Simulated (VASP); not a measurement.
# Al16BO24 (a cell with a defect) in VASP: further runs

Al16BO24 (a cell with a defect) is run at these levels: r2SCAN, LDA; tasks: single point.

Everything below comes from runs of VASP 6.6.1. Logs are shortened: lines on timing, memory, paths and dates and some standing lists are left out, and cuts for length are marked.

## (1) The cell of the first run

The cell holds a defect, 41 atoms: a = 5.181 Å, b = 10.361 Å, c = 10.361 Å, α = 55.29°, β = 55.29°, γ = 55.29°.

## (2) Single point, r2SCAN

Input file POSCAR:

```
Al16BO24
1.0
    2.4039417622      1.3879164235      4.3742070937
   -4.8078835245      2.7758328471      8.7484141875
    0.0000000000     -5.5516656942      8.7484141875
Al O B
16 24 1
Direct
    0.6371617935      0.3062440983      0.3474570407
    0.8331350581      0.4337960626      0.4368647812
    0.1590810697      0.0696700519      0.0719759221
    0.3707851325      0.1725208632      0.1642014204
    0.6697872289      0.3259446124      0.8224595063
    0.9402539244      0.4188159476      0.8986050950
    0.1561742978      0.0743649552      0.5698458980
    0.3599777486      0.1687787425      0.6820651505
    0.6357498172      0.8282584779      0.3248896673
    0.8543851310      0.9295722146      0.4221040972
    0.1804698591      0.5763721045      0.0674580809
    0.3115421052      0.6771294238      0.2016990620
    0.6509600786      0.8210657700      0.8193994004
    0.8639450090      0.9392200710      0.9165217436
    0.1423812300      0.5858877453      0.5679274195
    0.3566415182      0.6778200769      0.6754436185
    0.4430921514      0.0355439133      0.3680411933
    0.9513969729      0.1265644971      0.2741720221
    0.0366119260      0.3876839851      0.1937099562
    0.7677521199      0.2214211333      0.0247217067
    0.2370311001      0.2784338257      0.4724009147
    0.5014475834      0.4733752423      0.1696367766
    0.4620634934      0.0114295429      0.8790417116
    0.9634870551      0.1269961871      0.7735856650
    0.0794297532      0.3744278761      0.7141732167
    0.7523947324      0.2214189390      0.5289216055
    0.3215921569      0.2483110520      0.9568463167
    0.5592004856      0.4745967914      0.6304568281
    0.4443270722      0.5272162540      0.3852681011
    0.9262689965      0.6287647675      0.2810333294
    0.0514839877      0.8786265423      0.2215921614
    0.7552010451      0.6758007792      0.0384283417
    0.2504295892      0.7855508123      0.4644105717
    0.5696232698      0.9605087179      0.1237091839
    0.4619897858      0.5281223788      0.8731345541
    0.9545157734      0.6420199280      0.7504075674
    0.0591792472      0.8743837119      0.7263207039
    0.7470856480      0.7283202022      0.5216480052
    0.2449043918      0.7763662623      0.9733853150
    0.5606396537      0.9757438554      0.6199946754
    0.8331204133      0.4944635124      0.0675280674
```

Input file INCAR.step1:

```
  PREC = Accurate
  ENCUT = 580
  ISMEAR = -1
  SIGMA = 0.01
  LREAL = Auto
  LASPH = True
  NELM = 120
  NELECT = 194.0
  NBANDS = 124
  GGA = PE
  ALGO = Normal
  EDIFF = 1E-5
  LWAVE = True
  LCHARG = False
  GGA_COMPAT = False
```

Input file INCAR.step2:

```
  PREC = Accurate
  ENCUT = 580
  EDIFF = 1E-6
  ISMEAR = -1
  SIGMA = 0.01
  LREAL = Auto
  LASPH = True
  NELM = 120
  ALGO = Normal
  ISIF = 2
  LWAVE = False
  LCHARG = False
  METAGGA = R2SCAN
  LMIXTAU = True
  NELECT = 194.0
  NBANDS = 124
  ISTART = 1
  GGA_COMPAT = False
```

Input file KPOINTS:

```
Automatic mesh
0
Gamma
  1 1 1
  0.25 0.25 0.25
```

Potentials or basis: VASP PAW PBE potentials, release 64 (Al, O, B).

Started as:

```sh
> cat potpaw_PBE.64/Al/POTCAR potpaw_PBE.64/O/POTCAR potpaw_PBE.64/B/POTCAR > POTCAR
> cp INCAR.step1 INCAR
> mpirun -np 1 vasp_std > vasp.out
> cp INCAR.step2 INCAR
> mpirun -np 1 vasp_std > vasp.out
```

OUTCAR:

```text
PREC = Accurate
   ENCUT = 580
   EDIFF = 1E-6
   ISMEAR = -1
   LREAL = Auto
   LASPH = True
   NELM = 120
   ISIF = 2
   METAGGA = R2SCAN
   NELECT = 194.0
   ISTART = 1

 ion  position               nearest neighbor table
   1  0.637  0.306  0.347-  21 1.80  22 1.83  18 1.86  26 1.86  19 2.06  29 2.09  41 2.39   8 2.67
                             2 2.76   4 2.96  12 2.97  10 3.11   2 3.27   7 3.36
   2  0.833  0.434  0.437-  28 1.80  30 1.85  21 1.86  29 1.92  26 2.03  19 2.34  15 2.76   1 2.76
                             7 2.87  11 2.97   5 3.17   9 3.21   1 3.27
   3  0.159  0.070  0.072-  31 1.85  20 1.86  23 1.88  27 1.92  34 1.99  18 2.00   4 2.63   6 2.80
                            10 2.80  14 2.81   8 3.19  12 3.21   4 3.24
   4  0.371  0.173  0.164-  17 1.87  20 1.88  27 1.94  19 1.96  18 2.00  34 2.01   3 2.63   5 2.76
                             9 2.76   1 2.96   3 3.24   7 3.32  11 3.34
   5  0.670  0.326  0.822-  27 1.83  28 1.86  24 1.89  20 1.96  35 1.97  25 1.97   6 2.68   4 2.76
                             8 2.77  16 2.83   6 3.03   2 3.17  14 3.18
   6  0.940  0.419  0.899-  25 1.85  27 1.89  36 1.93  41 1.99  20 2.10  35 2.17  22 2.54  15 2.66
                             5 2.68   3 2.80   5 3.03  11 3.05  13 3.27  16 3.32   8 3.34
   7  0.156  0.074  0.570-  17 1.87  26 1.88  37 1.90  21 1.94  40 1.98  24 2.01   8 2.70  14 2.77
                            10 2.79   2 2.87  16 3.24   8 3.25   4 3.32   1 3.36
   8  0.360  0.169  0.682-  25 1.87  26 1.88  23 1.89  24 1.91  40 1.96  21 2.09   1 2.67   7 2.70
                             5 2.77  13 2.77   3 3.19   7 3.25   6 3.34
   9  0.636  0.828  0.325-  33 1.81  34 1.83  30 1.87  38 1.95  17 1.99  31 2.02  10 2.69  12 2.70
                             4 2.76  16 2.80  10 3.20   2 3.21  14 3.31
  10  0.854  0.930  0.422-  33 1.85  40 1.87  18 1.87  31 1.96  38 1.98  17 2.01   9 2.69  15 2.75
                             7 2.79   3 2.80   1 3.11   9 3.20  13 3.23  12 3.35
  11  0.180  0.576  0.067-  35 1.84  39 1.86  22 1.93  19 1.93  32 1.96  30 2.04  41 2.39  12 2.65
                            14 2.91   2 2.97   6 3.05  16 3.23   4 3.34
  12  0.312  0.677  0.202-  31 1.79  29 1.85  22 1.90  32 1.93  30 1.93  39 2.13  41 2.39  11 2.65
                             9 2.70   1 2.97  15 3.02  13 3.06   3 3.21  10 3.35
  13  0.651  0.821  0.819-  36 1.83  40 1.88  39 1.91  23 1.93  37 2.03  32 2.07   8 2.77  16 2.82
                            14 2.82  12 3.06  14 3.19  10 3.23   6 3.27
  14  0.864  0.939  0.917-  24 1.80  34 1.85  39 1.87  37 1.96  23 1.97  32 2.53   7 2.77   3 2.81
                            13 2.82  11 2.91   5 3.18  13 3.19   9 3.31
  15  0.142  0.586  0.568-  29 1.80  36 1.84  38 1.86  25 1.92  33 1.96  28 2.08   6 2.66  16 2.68
                            10 2.75   2 2.76  12 3.02  16 3.22
  16  0.357  0.678  0.675-  38 1.87  37 1.88  35 1.89  36 1.95  28 1.95  33 2.05  15 2.68   9 2.80
                            13 2.82   5 2.83  15 3.22  11 3.23   7 3.24   6 3.32
  17  0.443  0.036  0.368-   7 1.87   4 1.87   9 1.99  10 2.01
  18  0.951  0.127  0.274-   1 1.86  10 1.87   4 2.00   3 2.00
  19  0.037  0.388  0.194-  41 1.62  11 1.93   4 1.96   1 2.06   2 2.34
  20  0.768  0.221  0.025-   3 1.86   4 1.88   5 1.96   6 2.10
  21  0.237  0.278  0.472-   1 1.80   2 1.86   7 1.94   8 2.09
  22  0.501  0.473  0.170-  41 1.49   1 1.83  12 1.90  11 1.93   6 2.54
  23  0.462  0.011  0.879-   3 1.88   8 1.89  13 1.93  14 1.97
  24  0.963  0.127  0.774-  14 1.80   5 1.89   8 1.91   7 2.01
  25  0.079  0.374  0.714-   6 1.85   8 1.87  15 1.92   5 1.97
  26  0.752  0.221  0.529-   1 1.86   7 1.88   8 1.88   2 2.03
  27  0.322  0.248  0.957-   5 1.83   6 1.89   3 1.92   4 1.94
  28  0.559  0.475  0.630-   2 1.80   5 1.86  16 1.95  15 2.08
  29  0.444  0.527  0.385-  15 1.80  12 1.85   2 1.92   1 2.09
  30  0.926  0.629  0.281-   2 1.85   9 1.87  12 1.93  11 2.04
  31  0.051  0.879  0.222-  12 1.79   3 1.85  10 1.96   9 2.02
  32  0.755  0.676  0.038-  41 1.55  12 1.93  11 1.96  13 2.07  14 2.53
  33  0.250  0.786  0.464-   9 1.81  10 1.85  15 1.96  16 2.05
  34  0.570  0.961  0.124-   9 1.83  14 1.85   3 1.99   4 2.01
  35  0.462  0.528  0.873-  11 1.84  16 1.89   5 1.97   6 2.17
  36  0.955  0.642  0.750-  13 1.83  15 1.84   6 1.93  16 1.95
  37  0.059  0.874  0.726-  16 1.88   7 1.90  14 1.96  13 2.03
  38  0.747  0.728  0.522-  15 1.86  16 1.87   9 1.95  10 1.98
  39  0.245  0.776  0.973-  11 1.86  14 1.87  13 1.91  12 2.13
  40  0.561  0.976  0.620-  10 1.87  13 1.88   8 1.96   7 1.98
  41  0.833  0.494  0.068-  22 1.49  32 1.55  19 1.62   6 1.99  11 2.39   1 2.39  12 2.39

  LATTYP: Found a base centered monoclinic cell.
 ALAT       =    14.1357249094
 B/A-ratio  =     0.6802457681
 C/A-ratio  =     0.3664920514
 COS(beta)  =    -0.1016821369

  Lattice vectors:

 A1 = (   7.2118252867,  -1.3879164236,  -4.3742070938)
 A2 = (   2.4039417622,   6.9395821177,  -4.3742070938)
 A3 = (   2.4039417622,   1.3879164235,   4.3742070937)

Analysis of symmetry for initial positions (statically):
=====================================================================
 Subroutine PRICEL returns:
[... 141 lines left out ...]
     0.207991728  0.120084080  0.076204287     1.000000000  0.000000000  0.000000000
    -0.103995864  0.060042040  0.038102144     0.000000000  1.000000000 -0.000000000
    -0.000000000 -0.120084080  0.038102144    -0.000000000 -0.000000000  1.000000000

  Length of vectors
     0.251967931  0.125983966  0.125983966

  Shift w.r.t. Gamma in fractional coordinates (k-lattice)
     0.250000000  0.250000000  0.250000000

 Subroutine IBZKPT returns following result:
 ===========================================

 Found      1 irreducible k-points:

 Following reciprocal coordinates:
            Coordinates               Weight
  0.250000  0.250000  0.250000      2.000000
   k-points           NKPTS =      1   k-points in BZ     NKDIM =      1   number of bands    NBANDS=    124
   number of dos      NEDOS =    301   number of ions     NIONS =     41
   total plane-waves  NPLWV = 296352
   dimension x,y,z NGX =    42 NGY =   84 NGZ =   84
   dimension x,y,z NGXF=    84 NGYF=  168 NGZF=  168
   ions per type =              16  24   1
   NGX,Y,Z   is equivalent  to a cutoff of  13.48, 13.48, 13.48 a.u.
   NGXF,Y,Z  is equivalent  to a cutoff of  26.96, 26.96, 26.96 a.u.
 SYSTEM =  unknown system
   PREC   = accura    normal or accurate (medium, high low for compatibility)
   ISTART =      1    job   : 0-new  1-cont  2-samecut
   ICHARG =      0    charge: 1-file 2-atom 10-const
   ISPIN  =      1    spin polarized calculation?
   LNONCOLLINEAR =      F non collinear calculations
   LSORBIT =      F    spin-orbit coupling
   LASPH  =      T    aspherical Exc in radial PAW
   ENCUT  =  580.0 eV  42.63 Ry    6.53 a.u.  10.17 20.35 20.35*2*pi/ulx,y,z
   NELM   =    120;   NELMIN=  2; NELMDL=  0     # of ELM steps
   EDIFF  = 0.1E-05   stopping-criterion for ELM
   LREAL  =      T    real-space projection
   EDIFFG = 0.1E-04   stopping-criterion for IOM
   NSW    =      0    number of steps for IOM
   IBRION =     -1    ionic relax: 0-MD 1-quasi-New 2-CG
   NFREE  =      0    steps in history (QN), initial steepest desc. (CG)
   ISIF   =      2    stress and relaxation
   ISYM   =      2    0-nonsym 1-usesym 2-fastsym
   POTIM  = 0.5000    time-step for ionic-motion
   TEBEG  =    0.0;   TEEND  =   0.0 temperature during run
   PSTRESS=    0.0 pullay stress
   NELECT =     194.0000    total number of electrons
   NUPDOWN=      -1.0000    fix difference up-down
   EMIN   =  10.00;   EMAX   =-10.00  energy-range for DOS
   EFERMI =   0.00;   METHOD = LEGACY
   ISMEAR =    -1;   SIGMA  =   0.01  broadening in eV -4-tet -1-fermi 0-gaus
   EFERMI_NEDOS =   21; number of points for ismear=-14 and -15
   IALGO  =     38    algorithm
   IMIX   =      4    mixing-type and parameters
     AMIX     =   0.40;   BMIX     =  1.00
     AMIX_MAG =   1.60;   BMIX_MAG =  1.00
  volume/ion in A,a.u.               =       8.54        57.65
  Fermi-wavevector in a.u.,A,eV,Ry     =   1.344444  2.540631 24.592943  1.807530
  Thomas-Fermi vector in A             =   2.472437
   LORBIT       =      0    0 simple, 1 ext, 2 COOP (PROOUT), +10 PAW based schemes
   METAGGA = R2SCAN    functional components
   LHFCALC =     F    Hartree Fock is set to
   AEXX    =    0.0000 exact exchange contribution
   IVDW    =     0    specifies the selected vdW correction
   LEPSILON=     F    determine dielectric tensor
   LRPA    =     F    only Hartree local field effects (RPA)
 non-spin polarized calculation
  energy-cutoff  :      580.00
  volume of cell :      350.27
 maximum number of plane-waves:     11107
 NGX is ok and might be reduce to    40

 number of electron     194.0000012 magnetization

 Free energy of the ion-electron system (eV)
  ---------------------------------------------------
  ext. energy  EPLUGINS =         0.00000000
  ---------------------------------------------------
  free energy    TOTEN  =      -395.00615397 eV

  energy without entropy =     -395.00615397  energy(sigma->0) =     -395.00615397

 E-fermi :   9.3536     XC(G=0): -12.1428

 val. band max:        9.0743950020   @ k =   0.2500   0.2500   0.2500
 cond. band min:      13.1054655705   @ k =   0.2500   0.2500   0.2500
 fundamental gap:      4.0310705685
 Fermi energy:         9.3535634428

 k-point     1 :       0.2500    0.2500    0.2500
  band No.  band energies     occupation
      1     -15.1146      2.00000
      2     -14.0181      2.00000
      3     -13.6038      2.00000
      4     -13.4575      2.00000
      5     -13.3147      2.00000
      6     -13.2152      2.00000
[... 101 lines left out ...]
    108      16.2472      0.00000
    109      16.3751      0.00000
 [bands above 109 left out]

------------------------ aborting loop because EDIFF is reached ----------------------------------------

  FORCE on cell =-STRESS in cart. coord.  units (eV):
  Direction    XX          YY          ZZ          XY          YZ          ZX
  --------------------------------------------------------------------------------------
  -------------------------------------------------------------------------------------
  Total      -11.9582451     -0.9289995    -20.3854300      6.6057214     -3.7886211     -4.1239530
  in kB      -54.6991015     -4.2494059    -93.2465170     30.2157233    -17.3298146    -18.8636815
  external PRESSURE =     -50.7316748 kB  Pullay stress =       0.0000000 kB

 VOLUME and BASIS-vectors are now :
 -----------------------------------------------------------------------------
  energy-cutoff  :      580.00
  volume of cell :      350.27
      direct lattice vectors                 reciprocal lattice vectors
     2.403941762  1.387916424  4.374207094     0.207991728  0.120084080  0.076204287
    -4.807883525  2.775832847  8.748414187    -0.103995864  0.060042040  0.038102144
     0.000000000 -5.551665694  8.748414187    -0.000000000 -0.120084080  0.038102144

 POSITION                                       TOTAL-FORCE (eV/Angst)
 -----------------------------------------------------------------------------------
      0.05931     -0.19456      8.50593        -0.061154      0.033963     -0.001915
     -0.08283     -0.06486     11.26121        -0.028476     -0.043213     -0.001546
      0.04746      0.01460      1.93503         0.026668      0.024142      0.056477
      0.06189      0.08192      4.56768        -0.000730     -0.007465     -0.047278
      0.04303     -2.73164     12.97650         0.032625      0.001905     -0.014755
      0.24670     -2.52120     15.63821         0.081645      0.114235     -0.065641
[... 33 lines left out ...]
     -3.34352      0.04462     16.41254        -0.033916     -0.003889     -0.006841
     -0.37455      2.15396      8.56078         0.050696      0.070166     -0.189092
 -----------------------------------------------------------------------------------
    total drift:                                0.009049     -0.002600     -0.002314

  FREE ENERGIE OF THE ION-ELECTRON SYSTEM (eV)
  ---------------------------------------------------
  free  energy   TOTEN  =      -395.0061539735 eV

  energy  without entropy=     -395.0061539735  energy(sigma->0) =     -395.00615397
```

It took 12 min on 1 thread of Intel Xeon (Emerald Rapids), shared host; peak memory 0.71 GiB.

Results:

```yaml
Free_energy: -395.0062 eV
Largest_force: 0.234 eV/Å
```

Forces in eV/Å, atoms in the order of the input:
```
Al  -0.061  0.034 -0.002
Al  -0.028 -0.043 -0.002
Al   0.027  0.024  0.056
Al  -0.001 -0.007 -0.047
Al   0.033  0.002 -0.015
Al   0.082  0.114 -0.066
Al  -0.032  0.021  0.070
Al  -0.011 -0.011 -0.064
Al   0.003 -0.006  0.011
Al   0.013  0.002 -0.041
Al  -0.004 -0.053  0.037
Al   0.072 -0.011 -0.105
Al  -0.007  0.028  0.036
Al  -0.030  0.056 -0.001
Al  -0.025 -0.029  0.069
Al   0.000  0.018 -0.060
O    0.050 -0.016 -0.019
O    0.010 -0.006 -0.005
O    0.016 -0.036  0.040
O    0.011  0.057 -0.014
O    0.045 -0.009  0.023
O   -0.165 -0.122  0.112
O    0.015  0.028  0.010
O    0.042 -0.011  0.014
O   -0.033 -0.099  0.055
O   -0.028  0.035 -0.067
O   -0.049 -0.038  0.037
O   -0.009  0.041  0.013
O   -0.042 -0.002  0.042
O    0.015  0.000  0.078
O    0.028 -0.049  0.004
O   -0.017 -0.045  0.029
O    0.018  0.002 -0.024
O   -0.047  0.014  0.043
O    0.015 -0.013 -0.003
O    0.071  0.060 -0.009
O   -0.007 -0.010  0.011
O   -0.007  0.032  0.010
O    0.023 -0.018 -0.063
O   -0.034 -0.004 -0.007
B    0.051  0.070 -0.189
```

Caveat: the k points lie up to 1.22 Å⁻¹ apart, too coarse for converged energies, forces and pressures; the cell carries a net charge on a neutralising background, which shifts energy and pressure; the cell is charged against a uniform background, so pressure and absolute levels hang on convention; the PAW data sets were made with another functional, which shifts forces and pressure a little.

## (3) Single point, LDA

Input file INCAR:

```
PREC     = Accurate       # precision mode
ENCUT    = 520            # plane-wave cutoff, eV
EDIFF    = 1E-6           # SCF threshold, eV
ISMEAR   = -1             # smearing method
SIGMA    = 0.01           # smearing width, eV
LREAL    = Auto         
LASPH    = True           # aspherical terms in the spheres
NELM     = 120            # most SCF steps
ALGO     = Normal         # electronic algorithm
ISIF     = 2              # what is computed and relaxed
LWAVE    = False          # write WAVECAR
LCHARG   = False          # write CHGCAR
NBANDS   = 124            # bands
NELECT   = 194.0        
GGA_COMPAT= False
```

KPOINTS is that of step 2.

POSCAR is that of step 2.

Potentials or basis: VASP PAW LDA potentials, release 64 (Al, O, B).

Started as:

```sh
> cat potpaw_LDA.64/Al/POTCAR potpaw_LDA.64/O/POTCAR potpaw_LDA.64/B/POTCAR > POTCAR
> mpirun -np 1 vasp_std > vasp.out
```

Wall time 2.8 min (1 thread of Intel Xeon 8481C, shared host); peak memory 0.43 GiB.

Results (log left out):

- Free energy: -342.6233 eV
- Largest force: 0.283 eV/Å

Forces in eV/Å, atoms in the order of the input:
```
Al  -0.035 -0.021  0.004
Al  -0.025 -0.030  0.009
Al   0.010  0.021  0.030
Al   0.022  0.003 -0.031
Al   0.026 -0.006 -0.013
Al   0.055  0.080 -0.091
Al  -0.025  0.008  0.046
Al  -0.012 -0.011 -0.040
Al   0.001 -0.002  0.000
Al   0.015 -0.003 -0.020
Al   0.015 -0.013  0.056
Al   0.003 -0.032 -0.047
Al  -0.014  0.026  0.019
Al  -0.034  0.041  0.014
Al  -0.014 -0.022  0.041
Al   0.001  0.018 -0.036
O    0.110 -0.012 -0.013
O    0.042  0.056  0.006
O   -0.176  0.086 -0.203
O   -0.001  0.086 -0.051
O    0.068 -0.083  0.006
O   -0.081  0.113  0.245
O    0.068  0.027  0.011
O    0.058  0.074  0.017
O   -0.045 -0.108  0.031
O   -0.046  0.073 -0.030
O    0.032 -0.095  0.051
O   -0.088  0.013  0.016
O    0.068  0.025  0.003
O    0.062  0.069  0.057
O   -0.044 -0.104  0.018
O    0.164 -0.087 -0.214
O    0.046 -0.071 -0.021
O   -0.121  0.016  0.026
O    0.046 -0.017 -0.059
O    0.071  0.111  0.029
O   -0.044 -0.067  0.004
O   -0.045  0.091  0.004
O    0.056 -0.066 -0.010
O   -0.098 -0.004 -0.005
B   -0.092 -0.182  0.142
```

Levels at points of the mesh, in eV from the Fermi level:
```tsv
k point	band 93	band 94	band 95	band 96	band 97	band 98	band 99	band 100	band 101	band 102
(0.25, 0.25, 0.25)	-3.94	-3.85	-3.70	-3.64	-0.29	2.96	4.09	4.55	4.92	5.20
```

Caveat: the k points lie up to 1.22 Å⁻¹ apart, too coarse for converged energies, forces and pressures; the cell carries a net charge on a neutralising background, which shifts energy and pressure; the cell is charged against a uniform background, so pressure and absolute levels hang on convention.
